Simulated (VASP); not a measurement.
## ZrMo2C3: single point with PBE

The system is ZrMo2C3.

```xyz
6
Lattice="3.0060 0.0000 0.0000 0.0000 5.0113 2.4926 0.0000 -5.0113 2.4926" Properties=species:S:1:pos:R:3 pbc="T T T"
Zr    0.0000    0.0000    3.3824
Mo    0.0000    1.9111    1.0835
Mo    0.0000   -1.9111    1.0835
C     1.5030   -1.7343    2.6833
C     1.5030    1.7343    2.6833
C     0.0000    0.0000    0.7298
```

The cell was generated, and may not be a known phase.

```
Program             : VASP 6.6.1
Task                : single point
Functional          : PBE
Potentials or basis : VASP PAW PBE potentials, release 64 (Zr_sv, Mo_sv, C)
Cutoff              : 600 eV
k mesh              : 4 × 3 × 3
Occupations         : gaussian, width 0.2 eV
Spin                : no spin polarisation
```

- Pressure: 0.4 GPa
- Largest force: 0.038 eV/Å
- Band gap on the k mesh: zero (bands 26 and 27 overlap by 0.84 eV)

Forces on the atoms (eV/Å):
```
Zr   0.000  0.000  0.038
Mo   0.000  0.029  0.003
Mo   0.000 -0.029  0.003
C    0.000  0.033 -0.018
C    0.000 -0.033 -0.018
C    0.000  0.000 -0.009
```

Stress tensor (GPa, compression positive):
```
-0.03  0.00  0.00
 0.00  0.65  0.00
 0.00  0.00  0.53
```

Levels at points of the mesh, in eV from the Fermi level:
```
           k point  band 22  band 23  band 24  band 25  band 26  band 27  band 28  band 29  band 30  band 31
(0.00, 0.00, 0.00)    -2.72    -1.80    -1.72    -1.55     0.05     0.37     1.19     1.71     2.16     2.26
(0.50, 0.00, 0.00)    -2.59    -1.48    -0.85    -0.57     0.33     0.76     0.94     1.42     1.57     3.52
```

It took 31 s on 1 thread of Intel Xeon 8481C, on a shared host, peak memory 0.24 GiB.

Caveat: the k points lie up to 0.52 Å⁻¹ apart, too coarse for converged energies and pressures of a metal.
